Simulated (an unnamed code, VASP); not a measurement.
Two plane-wave programs on Nb

```
Nb
1.0
    -1.64984    1.64984    1.64984
     1.64984   -1.64984    1.64984
     1.64984    1.64984   -1.64984
Nb
1
Direct
  0.00000 0.00000 0.00000
```

Alike in both runs: functional r2SCAN; k mesh 13 × 13 × 13; occupations fermi-dirac, width 0.05 eV; collinear spin.

The unnamed code relaxed the structure, and its values are those at the end. VASP's run is a single point on that final structure, the one shown.

|  | VASP | unnamed code |
| --- | --- | --- |
| version | VASP 6.6.1 | unnamed code |
| potentials or method | VASP PAW PBE potentials, release 64 (Nb_sv) | plane waves (500 eV) with PAW, scalar-relativistic |
| plane-wave cutoff (eV) | 550 | 500 |
| valence electrons in the cell | 13 | 13 |

```tsv
	VASP	unnamed code	unnamed code less VASP
pressure (GPa)	-0.2	0.0	+0.16
net moment per atom (μB)	0.00	0.00	0.000
```

VASP's potentials were made for PBE, not for r2SCAN. The unnamed code's warnings: seeded moment not kept.
